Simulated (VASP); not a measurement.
# Zr2N (P1) in VASP: single point with r2SCAN

Aim: the single point of Zr2N with r2SCAN.

All numbers are computed with VASP 6.6.1; they aren't measurements. Logs are shortened: lines on timing, memory, paths and dates and some standing lists are left out, and cuts for length are marked.

## 1. The cell of the first run

The typed cell holds 6 atoms: a = 5.412 Å, b = 5.369 Å, c = 3.332 Å, α = 89.64°, β = 90.22°, γ = 88.64°.

## 2. Single point, r2SCAN

The input, POSCAR:

```
Zr2N
1.0
    5.4116920015      0.0641810053     -0.0105989888
    0.0641810053      5.3685145407      0.0170933839
   -0.0064768525      0.0104454613      3.3323188630
Zr N
4 2
Direct
    0.3053222183      0.2989288023      0.0078890123
    0.7103364472      0.6874281378     -0.0024307968
    0.8029136314      0.2149180654      0.5113314201
    0.2067698786      0.7950469328      0.4891571630
    0.0011679288      0.0049348488     -0.0003489199
    0.5006021249      0.5102645533      0.5057727432
```

The input, INCAR.step1:

```
PREC     = Accurate       # precision mode
ENCUT    = 520            # plane-wave cutoff, eV
ISMEAR   = 0              # smearing method
SIGMA    = 0.1            # smearing width, eV
LREAL    = False          # projectors in reciprocal space
LASPH    = True           # aspherical terms in the spheres
NELM     = 60             # most SCF steps
NBANDS   = 38             # bands
GGA      = PE             # functional
ALGO     = Normal         # electronic algorithm
EDIFF    = 1E-4           # SCF threshold, eV
LWAVE    = True           # write WAVECAR
LCHARG   = False          # write CHGCAR
```

The input, INCAR.step2:

```
PREC     = Accurate       # precision mode
ENCUT    = 520            # plane-wave cutoff, eV
EDIFF    = 1E-6           # SCF threshold, eV
ISMEAR   = 0              # smearing method
SIGMA    = 0.1            # smearing width, eV
LREAL    = False          # projectors in reciprocal space
LASPH    = True           # aspherical terms in the spheres
NELM     = 60             # most SCF steps
ALGO     = Normal         # electronic algorithm
ISIF     = 2              # what is computed and relaxed
LWAVE    = False          # write WAVECAR
LCHARG   = False          # write CHGCAR
METAGGA  = R2SCAN         # meta-GGA
LMIXTAU  = True         
NBANDS   = 38             # bands
ISTART   = 1
```

The input, KPOINTS:

```
Automatic mesh
0
Gamma
  6 6 8
```

Potentials or basis: VASP PAW PBE potentials, release 64 (Zr_sv, N).

Started as:

```bash
> cat potpaw_PBE.64/Zr_sv/POTCAR potpaw_PBE.64/N/POTCAR > POTCAR
> cp INCAR.step1 INCAR
> mpirun -np 1 vasp_std > vasp.out
> cp INCAR.step2 INCAR
> mpirun -np 1 vasp_std > vasp.out
```

OUTCAR:

```text
PREC = Accurate
   ENCUT = 520
   EDIFF = 1E-6
   ISMEAR = 0
   LREAL = False
   LASPH = True
   NELM = 60
   ISIF = 2
   METAGGA = R2SCAN
   ISTART = 1

 ion  position               nearest neighbor table
   1  0.305  0.299  0.008-   6 2.29   6 2.29   5 2.31   2 3.06   4 3.15   3 3.19   3 3.19   4 3.19
                             4 3.20   3 3.22   3 3.24   4 3.27   2 3.79
   2  0.710  0.687  0.998-   6 2.22   6 2.26   5 2.35   3 3.05   1 3.06   3 3.08   4 3.21   4 3.23
                             4 3.24   4 3.24   3 3.30   3 3.37   1 3.79
   3  0.803  0.215  0.511-   5 2.23   6 2.25   5 2.30   2 3.05   2 3.08   4 3.10   1 3.19   1 3.19
                             1 3.22   1 3.24   2 3.30   2 3.37   4 3.85
   4  0.207  0.795  0.489-   6 2.18   5 2.25   5 2.32   3 3.10   1 3.15   1 3.19   1 3.20   2 3.21
                             2 3.23   2 3.24   2 3.24   1 3.27   3 3.85
   5  0.001  0.005  1.000-   3 2.23   4 2.25   3 2.30   1 2.31   4 2.32   2 2.35
   6  0.501  0.510  0.506-   4 2.18   2 2.22   3 2.25   2 2.26   1 2.29   1 2.29

  LATTYP: Found a triclinic cell.
 ALAT       =     5.3689253821
 B/A-ratio  =     1.4367094724
 C/A-ratio  =     0.6206719765
 COS(alpha) =     0.0016698366
 COS(beta)  =     0.0062948376
 COS(gamma) =     0.7127372417

  Lattice vectors:

 A1 = (  -0.0641810053,  -5.3685145407,  -0.0170933839)
 A2 = (  -5.4758730068,  -5.4326955460,  -0.0064943951)
 A3 = (   0.0064768525,  -0.0104454613,  -3.3323188630)

Analysis of symmetry for initial positions (statically):
=====================================================================
 Subroutine PRICEL returns:
 Original cell was already a primitive cell.

 Routine SETGRP: Setting up the symmetry group for a
 triclinic supercell.

 Subroutine GETGRP returns: Found  1 space group operations
 (whereof  1 operations were pure point group operations)
 out of a pool of  2 trial point group operations.

The static configuration has the point symmetry C_1 .

Analysis of symmetry for dynamics (positions and initial velocities):
=====================================================================
 Subroutine PRICEL returns:
 Original cell was already a primitive cell.

 Routine SETGRP: Setting up the symmetry group for a
 triclinic supercell.

 Subroutine GETGRP returns: Found  1 space group operations
 (whereof  1 operations were pure point group operations)
 out of a pool of  2 trial point group operations.

The dynamic configuration has the point symmetry C_1 .

 Subroutine INISYM returns: Found  1 space group operations
 (whereof  1 operations are pure point group operations),
 and found     1 'primitive' translations

----------------------------------------------------------------------------------------

                                     Primitive cell

  volume of cell :      96.7979

  direct lattice vectors                    reciprocal lattice vectors
     5.411692001  0.064181005 -0.010598989     0.184812025 -0.002210608  0.000366139
     0.064181005  5.368514541  0.017093384    -0.002210608  0.186299567 -0.000588270
    -0.006476852  0.010445461  3.332318863     0.000599165 -0.000962669  0.300095512

  length of vectors
     5.412082950  5.368925382  3.332341528     0.184825609  0.186313611  0.300097654

  position of ions in fractional coordinates (direct lattice)
     0.305322218  0.298928802  0.007889012
     0.710336447  0.687428138  0.997569203
     0.802913631  0.214918065  0.511331420
     0.206769879  0.795046933  0.489157163
     0.001167929  0.004934849  0.999651080
     0.500602125  0.510264553  0.505772743

  ion indices of the primitive-cell ions
   primitive index   ion index
                 1           1
                 2           2
                 3           3
                 4           4
                 5           5
                 6           6

----------------------------------------------------------------------------------------

 KPOINTS: Automatic mesh

Automatic generation of k-mesh.
 Grid dimensions read from file:
 generate k-points for:    6    6    8

 Generating k-lattice:

  Cartesian coordinates                     Fractional coordinates (reciprocal lattice)
     0.030802004 -0.000368435  0.000061023     0.166666667 -0.000000000  0.000000000
    -0.000368435  0.031049928 -0.000098045     0.000000000  0.166666667  0.000000000
     0.000074896 -0.000120334  0.037511939     0.000000000 -0.000000000  0.125000000

  Length of vectors
     0.030804268  0.031052268  0.037512207

  Shift w.r.t. Gamma in fractional coordinates (k-lattice)
     0.000000000  0.000000000  0.000000000

 Subroutine IBZKPT returns following result:
 ===========================================

 Found    148 irreducible k-points:

 Following reciprocal coordinates:
            Coordinates               Weight
  0.000000  0.000000  0.000000      1.000000
  0.166667  0.000000  0.000000      2.000000
  0.333333  0.000000  0.000000      2.000000
  0.500000 -0.000000  0.000000      1.000000
  0.000000  0.166667  0.000000      2.000000
  0.166667  0.166667  0.000000      2.000000
[... 16 lines left out ...]
  0.333333 -0.000000  0.125000      2.000000
  0.500000 -0.000000  0.125000      2.000000
 [... further k-points ...]
   k-points           NKPTS =    148   k-points in BZ     NKDIM =    148   number of bands    NBANDS=     38
   number of dos      NEDOS =    301   number of ions     NIONS =      6
   total plane-waves  NPLWV =  44800
   dimension x,y,z NGX =    40 NGY =   40 NGZ =   28
   dimension x,y,z NGXF=    80 NGYF=   80 NGZF=   56
   ions per type =               4   2
   NGX,Y,Z   is equivalent  to a cutoff of  12.29, 12.39, 13.97 a.u.
   NGXF,Y,Z  is equivalent  to a cutoff of  24.57, 24.77, 27.94 a.u.
 SYSTEM =  unknown system
   PREC   = accura    normal or accurate (medium, high low for compatibility)
   ISTART =      1    job   : 0-new  1-cont  2-samecut
   ICHARG =      0    charge: 1-file 2-atom 10-const
   ISPIN  =      1    spin polarized calculation?
   LNONCOLLINEAR =      F non collinear calculations
   LSORBIT =      F    spin-orbit coupling
   LASPH  =      T    aspherical Exc in radial PAW
   ENCUT  =  520.0 eV  38.22 Ry    6.18 a.u.  10.06  9.98  6.20*2*pi/ulx,y,z
   NELM   =     60;   NELMIN=  2; NELMDL=  0     # of ELM steps
   EDIFF  = 0.1E-05   stopping-criterion for ELM
   LREAL  =      F    real-space projection
   EDIFFG = 0.1E-04   stopping-criterion for IOM
   NSW    =      0    number of steps for IOM
   IBRION =     -1    ionic relax: 0-MD 1-quasi-New 2-CG
   NFREE  =      0    steps in history (QN), initial steepest desc. (CG)
   ISIF   =      2    stress and relaxation
   ISYM   =      2    0-nonsym 1-usesym 2-fastsym
   POTIM  = 0.5000    time-step for ionic-motion
   TEBEG  =    0.0;   TEEND  =   0.0 temperature during run
   PSTRESS=    0.0 pullay stress
   NELECT =      58.0000    total number of electrons
   NUPDOWN=      -1.0000    fix difference up-down
   EMIN   =  10.00;   EMAX   =-10.00  energy-range for DOS
   EFERMI =   0.00;   METHOD = LEGACY
   ISMEAR =     0;   SIGMA  =   0.10  broadening in eV -4-tet -1-fermi 0-gaus
   EFERMI_NEDOS =   21; number of points for ismear=-14 and -15
   IALGO  =     38    algorithm
   IMIX   =      4    mixing-type and parameters
     AMIX     =   0.40;   BMIX     =  1.00
     AMIX_MAG =   1.60;   BMIX_MAG =  1.00
  volume/ion in A,a.u.               =      16.13       108.87
  Fermi-wavevector in a.u.,A,eV,Ry     =   1.380158  2.608120 25.916866  1.904836
  Thomas-Fermi vector in A             =   2.505061
   LORBIT       =      0    0 simple, 1 ext, 2 COOP (PROOUT), +10 PAW based schemes
   METAGGA = R2SCAN    functional components
   LHFCALC =     F    Hartree Fock is set to
   AEXX    =    0.0000 exact exchange contribution
   IVDW    =     0    specifies the selected vdW correction
   LEPSILON=     F    determine dielectric tensor
   LRPA    =     F    only Hartree local field effects (RPA)
 non-spin polarized calculation
 Gauss-broadening in eV      SIGMA  =   0.10
  energy-cutoff  :      520.00
  volume of cell :       96.80
 maximum number of plane-waves:      2628
   NGX = 21   NGY = 19   NGZ = 13

 number of electron      58.0000000 magnetization

 Free energy of the ion-electron system (eV)
  ---------------------------------------------------
  ext. energy  EPLUGINS =         0.00000000
  ---------------------------------------------------
  free energy    TOTEN  =      -117.54562910 eV

  energy without entropy =     -117.53243352  energy(sigma->0) =     -117.53903131

 E-fermi :   9.7931     XC(G=0): -12.5469

 val. band max:        9.7849306516   @ k =  -0.3333   0.3333   0.5000
 cond. band min:       9.8043933745   @ k =  -0.3333  -0.3333   0.3750
 fundamental gap:      0.0194627230
 Fermi energy:         9.7931278882

 k-point     1 :       0.0000    0.0000    0.0000
  band No.  band energies     occupation
      1     -40.7055      2.00000
      2     -40.5708      2.00000
      3     -40.5260      2.00000
      4     -40.4790      2.00000
      5     -18.9562      2.00000
      6     -18.3352      2.00000
[... 30 lines left out ...]
     37      12.9431      0.00000
     38      12.9807      0.00000

 k-point     2 :       0.1667    0.0000    0.0000
  band No.  band energies     occupation
      1     -40.6968      2.00000
      2     -40.5775      2.00000
      3     -40.5268      2.00000
      4     -40.4806      2.00000
      5     -18.9088      2.00000
      6     -18.3281      2.00000
[... 30 lines left out ...]
     37      12.9885      0.00000
     38      13.2780      0.00000

 k-point     3 :       0.3333    0.0000    0.0000
  band No.  band energies     occupation
      1     -40.6730      2.00000
      2     -40.6002      2.00000
      3     -40.5230      2.00000
      4     -40.4860      2.00000
      5     -18.7828      2.00000
      6     -18.4462      2.00000
[... 30 lines left out ...]
     37      13.2145      0.00000
     38      13.6590      0.00000

 k-point     4 :       0.5000   -0.0000    0.0000
  band No.  band energies     occupation
      1     -40.6488      2.00000
      2     -40.6247      2.00000
      3     -40.5186      2.00000
      4     -40.4903      2.00000
      5     -18.6367      2.00000
      6     -18.5929      2.00000
[... 30 lines left out ...]
     37      13.3202      0.00000
     38      13.4950      0.00000
[... 703 lines left out ...]
      4     -40.4825      2.00000
      5     -18.8654      2.00000
      6     -18.2984      2.00000
[... 30 lines left out ...]
     37      12.9159      0.00000
     38      13.6502      0.00000

 k-point    23 :       0.3333   -0.0000    0.1250
  band No.  band energies     occupation
      1     -40.6624      2.00000
      2     -40.5930      2.00000
      3     -40.5202      2.00000
      4     -40.4865      2.00000
      5     -18.7439      2.00000
      6     -18.4129      2.00000
[... 30 lines left out ...]
     37      13.3796      0.00000
     38      14.1171      0.00000

 k-point    24 :       0.5000   -0.0000    0.1250
  band No.  band energies     occupation
      1     -40.6402      2.00000
      2     -40.6157      2.00000
      3     -40.5175      2.00000
      4     -40.4889      2.00000
      5     -18.6067      2.00000
      6     -18.5541      2.00000
[... 30 lines left out ...]
     37      13.7734      0.00000
     38      13.9296      0.00000

 [... further k-points ...]
[... 5 lines left out ...]
  --------------------------------------------------------------------------------------
  -------------------------------------------------------------------------------------
  Total        0.8000531      1.9334191     -0.9173536     -2.1825744     -0.4281070      0.4266261
  in kB       13.2422947     32.0015098    -15.1838255    -36.1254700     -7.0859284      7.0614178
  external PRESSURE =      10.0199930 kB  Pullay stress =       0.0000000 kB

 VOLUME and BASIS-vectors are now :
 -----------------------------------------------------------------------------
  energy-cutoff  :      520.00
  volume of cell :       96.80
      direct lattice vectors                 reciprocal lattice vectors
     5.411692001  0.064181005 -0.010598989     0.184812025 -0.002210608  0.000366139
     0.064181005  5.368514541  0.017093384    -0.002210608  0.186299567 -0.000588270
    -0.006476852  0.010445461  3.332318863     0.000599165 -0.000962669  0.300095512

 POSITION                                       TOTAL-FORCE (eV/Angst)
 -----------------------------------------------------------------------------------
      1.67144      1.62448      0.02816        -0.529310     -0.351118     -0.170366
      3.88178      3.74648      3.32844         0.171026      1.635867      0.178942
      4.35560      1.21066      1.69908         0.179227     -0.858061     -0.305841
      1.16683      4.28660      1.64143        -0.320505      0.514302      0.443408
      0.00016      0.03701      3.33123         0.183560     -0.339508      0.049343
      2.73858      2.77677      1.68881         0.316002     -0.601483     -0.195486
 -----------------------------------------------------------------------------------
    total drift:                                0.001141      0.001105      0.000091

  FREE ENERGIE OF THE ION-ELECTRON SYSTEM (eV)
  ---------------------------------------------------
  free  energy   TOTEN  =      -117.5456290960 eV

  energy  without entropy=     -117.5324335232  energy(sigma->0) =     -117.53903131
```

It took 45 min on 1 thread of Oxide Virtual Turin-like, shared host; peak memory 0.47 GiB.

Results:

```
Free energy            : -117.5456 eV
Pressure               : 1.0 GPa
Largest force          : 1.654 eV/Å
Band gap on the k mesh : zero (bands 29 and 30 overlap by 2.34 eV)
```

Forces in eV/Å, atoms in the order of the input:
```
Zr  -0.529 -0.351 -0.170
Zr   0.171  1.636  0.179
Zr   0.179 -0.858 -0.306
Zr  -0.321  0.514  0.443
N    0.184 -0.340  0.049
N    0.316 -0.601 -0.195
```

Caveat: the PAW data sets were made with another functional, which shifts forces and pressure a little.
